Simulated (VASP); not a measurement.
# RePt (an interface model) in VASP: single point with PBEsol

Aim: the single point of RePt (an interface model) with PBEsol.

Everything below comes from runs of VASP 6.6.1. Logs are shortened: lines on timing, memory, paths and dates and some standing lists are left out, and cuts for length are marked.

## 1. The cell of the first run

The cell holds layers of an interface, 8 atoms: a = 2.744 Å, b = 2.744 Å, c = 22.102 Å, α = 90.00°, β = 60.21°, γ = 120.00°.

## 2. Single point, PBEsol

Contents of INCAR:

```
PREC = Accurate
ENCUT = 520
EDIFF = 1E-7
ISMEAR = 0
SIGMA = 0.1
LREAL = False
LASPH = True
NELM = 100
ALGO = Normal
ISIF = 2
LWAVE = False
LCHARG = False
GGA = PS
NBANDS = 44
ISYM = 0
```

Contents of KPOINTS:

```
regular mesh
0
Gamma
  15 15 2
```

Contents of POSCAR:

```
RePt
1.0
    2.7439667038     -0.0000000219      0.0004567475
   -1.3719833709      2.3763449055      0.0000000000
   10.9788828960      6.3386609954     18.1044661592
Re Pt
4 4
Direct
    0.5154119997      0.2577059999      0.0283949610
    0.5277918853      0.2638959426      0.1510690532
    0.5328671447      0.2664335724      0.2750573787
    0.5452470303      0.2726235151      0.3977314709
    0.5596594086      0.2798297043      0.5200521678
    0.5388684259      0.2694342129      0.6489448779
    0.5217906041      0.2608953021      0.7771815540
    0.5009996214      0.2504998107      0.9060742641
```

Potentials or basis: VASP PAW PBE potentials, release 64 (Re, Pt).

Run with:

```
> cat potpaw_PBE.64/Re/POTCAR potpaw_PBE.64/Pt/POTCAR > POTCAR
> mpirun -np 1 vasp_std > vasp.out
```

OUTCAR:

```text
PREC = Accurate
   ENCUT = 520
   EDIFF = 1E-7
   ISMEAR = 0
   LREAL = False
   LASPH = True
   NELM = 100
   ISIF = 2
   GGA = PS
   ISYM = 0

 ion  position               nearest neighbor table
   1  0.515  0.258  0.028-   8 2.72   8 2.72   8 2.72   2 2.73   2 2.73   2 2.73
   2  0.528  0.264  0.151-   1 2.73   1 2.73   1 2.73   3 2.75   3 2.75   3 2.75
   3  0.533  0.266  0.275-   4 2.73   4 2.73   4 2.73   2 2.75   2 2.75   2 2.75
   4  0.545  0.273  0.398-   5 2.72   5 2.72   5 2.72   3 2.73   3 2.73   3 2.73
   5  0.560  0.280  0.520-   4 2.72   4 2.72   4 2.72   6 2.82   6 2.82   6 2.82
   6  0.539  0.269  0.649-   7 2.81   7 2.81   7 2.81   5 2.82   5 2.82   5 2.82
   7  0.522  0.261  0.777-   6 2.81   6 2.81   6 2.81   8 2.82   8 2.82   8 2.82
   8  0.501  0.250  0.906-   1 2.72   1 2.72   1 2.72   7 2.82   7 2.82   7 2.82

IMPORTANT INFORMATION: All symmetrisations will be switched off!
NOSYMM: (Re-)initialisation of all symmetry stuff for point group C_1.

----------------------------------------------------------------------------------------

                                     Primitive cell

  volume of cell :     118.0363

  direct lattice vectors                    reciprocal lattice vectors
     2.743966704 -0.000000022  0.000456747     0.364484966  0.210435493 -0.294707227
    -1.371983371  2.376344905  0.000000000     0.000024531  0.420828498 -0.147353613
    10.978882896  6.338660995 18.104466159    -0.000009195 -0.000005309  0.055242425

  length of vectors
     2.743966742  2.743966742 22.101723638     0.513794450  0.445880828  0.055242426

  position of ions in fractional coordinates (direct lattice)
     0.515412000  0.257706000  0.028394961
     0.527791885  0.263895943  0.151069053
     0.532867145  0.266433572  0.275057379
     0.545247030  0.272623515  0.397731471
     0.559659409  0.279829704  0.520052168
     0.538868426  0.269434213  0.648944878
     0.521790604  0.260895302  0.777181554
     0.500999621  0.250499811  0.906074264

  ion indices of the primitive-cell ions
   primitive index   ion index
                 1           1
                 2           2
                 3           3
                 4           4
                 5           5
                 6           6
                 7           7
                 8           8

----------------------------------------------------------------------------------------

 KPOINTS: regular mesh

Automatic generation of k-mesh.
 Grid dimensions read from file:
 generate k-points for:   15   15    2

 Generating k-lattice:

  Cartesian coordinates                     Fractional coordinates (reciprocal lattice)
     0.024298998  0.014029033 -0.019647148     0.066666667  0.000000000  0.000000000
     0.000001635  0.028055233 -0.009823574     0.000000000  0.066666667  0.000000000
    -0.000004598 -0.000002654  0.027621212    -0.000000000  0.000000000  0.500000000

  Length of vectors
     0.034252963  0.029725389  0.027621213

  Shift w.r.t. Gamma in fractional coordinates (k-lattice)
     0.000000000  0.000000000  0.000000000

 Subroutine IBZKPT returns following result:
 ===========================================

 Found    226 irreducible k-points:

 Following reciprocal coordinates:
            Coordinates               Weight
  0.000000  0.000000  0.000000      1.000000
  0.066667  0.000000  0.000000      2.000000
  0.133333  0.000000  0.000000      2.000000
  0.200000  0.000000  0.000000      2.000000
  0.266667  0.000000  0.000000      2.000000
  0.333333  0.000000  0.000000      2.000000
[... 16 lines left out ...]
  0.466667  0.066667  0.000000      2.000000
 -0.000000  0.133333  0.000000      2.000000
 [... further k-points ...]
   k-points           NKPTS =    226   k-points in BZ     NKDIM =    226   number of bands    NBANDS=     44
   number of dos      NEDOS =    301   number of ions     NIONS =      8
   total plane-waves  NPLWV =  67200
   dimension x,y,z NGX =    20 NGY =   20 NGZ =  168
   dimension x,y,z NGXF=    40 NGYF=   40 NGZF=  336
   ions per type =               4   4
   NGX,Y,Z   is equivalent  to a cutoff of  12.12, 12.12, 12.64 a.u.
   NGXF,Y,Z  is equivalent  to a cutoff of  24.23, 24.23, 25.27 a.u.
 SYSTEM =  unknown system
   PREC   = accura    normal or accurate (medium, high low for compatibility)
   ISTART =      0    job   : 0-new  1-cont  2-samecut
   ICHARG =      2    charge: 1-file 2-atom 10-const
   ISPIN  =      1    spin polarized calculation?
   LNONCOLLINEAR =      F non collinear calculations
   LSORBIT =      F    spin-orbit coupling
   LASPH  =      T    aspherical Exc in radial PAW
   ENCUT  =  520.0 eV  38.22 Ry    6.18 a.u.   5.10  5.10 41.09*2*pi/ulx,y,z
   NELM   =    100;   NELMIN=  2; NELMDL= -5     # of ELM steps
   EDIFF  = 0.1E-06   stopping-criterion for ELM
   LREAL  =      F    real-space projection
   EDIFFG = 0.1E-05   stopping-criterion for IOM
   NSW    =      0    number of steps for IOM
   IBRION =     -1    ionic relax: 0-MD 1-quasi-New 2-CG
   NFREE  =      0    steps in history (QN), initial steepest desc. (CG)
   ISIF   =      2    stress and relaxation
   ISYM   =      0    0-nonsym 1-usesym 2-fastsym
   POTIM  = 0.5000    time-step for ionic-motion
   TEBEG  =    0.0;   TEEND  =   0.0 temperature during run
   PSTRESS=    0.0 pullay stress
   NELECT =      68.0000    total number of electrons
   NUPDOWN=      -1.0000    fix difference up-down
   EMIN   =  10.00;   EMAX   =-10.00  energy-range for DOS
   EFERMI =   0.00;   METHOD = LEGACY
   ISMEAR =     0;   SIGMA  =   0.10  broadening in eV -4-tet -1-fermi 0-gaus
   EFERMI_NEDOS =   21; number of points for ismear=-14 and -15
   IALGO  =     38    algorithm
   IMIX   =      4    mixing-type and parameters
     AMIX     =   0.40;   BMIX     =  1.00
     AMIX_MAG =   1.60;   BMIX_MAG =  1.00
  volume/ion in A,a.u.               =      14.75        99.57
  Fermi-wavevector in a.u.,A,eV,Ry     =   1.362195  2.574175 25.246633  1.855575
  Thomas-Fermi vector in A             =   2.488706
   LORBIT       =      0    0 simple, 1 ext, 2 COOP (PROOUT), +10 PAW based schemes
   GGA     = PS    functional components
   LHFCALC =     F    Hartree Fock is set to
   AEXX    =    0.0000 exact exchange contribution
   IVDW    =     0    specifies the selected vdW correction
   LEPSILON=     F    determine dielectric tensor
   LRPA    =     F    only Hartree local field effects (RPA)
 non-spin polarized calculation
 Gauss-broadening in eV      SIGMA  =   0.10
  energy-cutoff  :      520.00
  volume of cell :      118.04
 maximum number of plane-waves:      3203
   NGX = 11   NGY = 11   NGZ = 81

 number of electron      68.0000000 magnetization

 Free energy of the ion-electron system (eV)
  ---------------------------------------------------
  ext. energy  EPLUGINS =         0.00000000
  ---------------------------------------------------
  free energy    TOTEN  =       -81.52659898 eV

  energy without entropy =      -81.48236165  energy(sigma->0) =      -81.50448031

 E-fermi :   9.7875     XC(G=0): -13.7763

 val. band max:        9.7874114527   @ k =  -0.3333   0.3333   0.5000
 cond. band min:       9.7884491981   @ k =   0.1333   0.2667   0.5000
 fundamental gap:      0.0010377455
 Fermi energy:         9.7875227988

 k-point     1 :       0.0000    0.0000    0.0000
  band No.  band energies     occupation
      1      -0.6342      2.00000
      2      -0.1222      2.00000
      3       0.1797      2.00000
      4       1.4320      2.00000
      5       1.5965      2.00000
      6       2.1897      2.00000
[... 36 lines left out ...]
     43      10.9943      0.00000
     44      10.9962      0.00000

 k-point     2 :       0.0667    0.0000    0.0000
  band No.  band energies     occupation
      1      -0.3834      2.00000
      2      -0.1940      2.00000
      3       0.7056      2.00000
      4       1.1456      2.00000
      5       2.0636      2.00000
      6       2.3149      2.00000
[... 36 lines left out ...]
     43      11.1453      0.00000
     44      11.2309      0.00000

 k-point     3 :       0.1333    0.0000    0.0000
  band No.  band energies     occupation
      1       0.0779      2.00000
      2       0.3531      2.00000
      3       1.0720      2.00000
      4       1.6911      2.00000
      5       2.4952      2.00000
      6       2.7401      2.00000
[... 36 lines left out ...]
     43      11.1966      0.00000
     44      11.5210      0.00000

 k-point     4 :       0.2000    0.0000    0.0000
  band No.  band energies     occupation
      1       0.7908      2.00000
      2       1.1675      2.00000
      3       1.5607      2.00000
      4       2.5965      2.00000
      5       2.7847      2.00000
      6       3.2838      2.00000
[... 882 lines left out ...]
     43      13.7186      0.00000
     44      14.1850      0.00000

 k-point    23 :       0.4667    0.0667    0.0000
  band No.  band energies     occupation
      1       2.4928      2.00000
      2       2.6391      2.00000
      3       2.8340      2.00000
      4       2.9163      2.00000
      5       3.1924      2.00000
      6       3.2891      2.00000
[... 36 lines left out ...]
     43      13.8347      0.00000
     44      14.1319      0.00000

 k-point    24 :      -0.0000    0.1333    0.0000
  band No.  band energies     occupation
      1       0.1001      2.00000
      2       0.3062      2.00000
      3       1.1617      2.00000
      4       1.5932      2.00000
      5       2.5416      2.00000
      6       2.7324      2.00000
[... 36 lines left out ...]
     43      11.1984      0.00000
     44      11.5883      0.00000

 [... further k-points ...]
[... 5 lines left out ...]
  --------------------------------------------------------------------------------------
  -------------------------------------------------------------------------------------
  Total        0.1366205      0.1673035     -0.0636606     -0.0266485      0.0009780      0.0015878
  in kB        1.8544322      2.2709099     -0.8641040     -0.3617162      0.0132744      0.0215525
  external PRESSURE =       1.0870794 kB  Pullay stress =       0.0000000 kB

 VOLUME and BASIS-vectors are now :
 -----------------------------------------------------------------------------
  energy-cutoff  :      520.00
  volume of cell :      118.04
      direct lattice vectors                 reciprocal lattice vectors
     2.743966704 -0.000000022  0.000456747     0.364484966  0.210435493 -0.294707227
    -1.371983371  2.376344905  0.000000000     0.000024531  0.420828498 -0.147353613
    10.978882896  6.338660995 18.104466159    -0.000009195 -0.000005309  0.055242425

 POSITION                                       TOTAL-FORCE (eV/Angst)
 -----------------------------------------------------------------------------------
      1.37245      0.79238      0.51431        -0.000176     -0.000102      0.021297
      2.74475      1.58468      2.73527         0.000041      0.000024     -0.004089
      4.11645      2.37663      4.98001        -0.000033     -0.000019      0.004082
      5.48875      3.16893      7.20096         0.000178      0.000101     -0.021449
      6.86136      3.96141      9.41552        -0.000056     -0.000033      0.029800
      8.23367      4.75371     11.74905        -0.000112     -0.000065      0.003023
      9.60642      5.54627     14.07070         0.000100      0.000058     -0.002762
     10.97873      6.33857     16.40422         0.000059      0.000036     -0.029902
 -----------------------------------------------------------------------------------
    total drift:                                0.000012      0.000008      0.000103

  FREE ENERGIE OF THE ION-ELECTRON SYSTEM (eV)
  ---------------------------------------------------
  free  energy   TOTEN  =       -81.5265989776 eV

  energy  without entropy=      -81.4823616465  energy(sigma->0) =      -81.50448031
```

Run time: 2 h. Hardware: 1 thread of AMD EPYC, shared host; peak memory 0.91 GiB.

What came out:

* Free energy: -81.5266 eV
* Pressure: 0.1 GPa
* Largest force: 0.030 eV/Å
* Band gap on the k mesh: zero (band 34 reaches 10.97 eV, above the bottom of band 35 at 8.65 eV)

Forces in eV/Å, atoms in the order of the input:
```
Re   0.000  0.000  0.021
Re   0.000  0.000 -0.004
Re   0.000  0.000  0.004
Re   0.000  0.000 -0.021
Pt   0.000  0.000  0.030
Pt   0.000  0.000  0.003
Pt   0.000  0.000 -0.003
Pt   0.000  0.000 -0.030
```

Caveat: the PAW data sets were made with another functional, which shifts forces and pressure a little; spin-orbit coupling is left out, which moves the levels of the heavy elements.
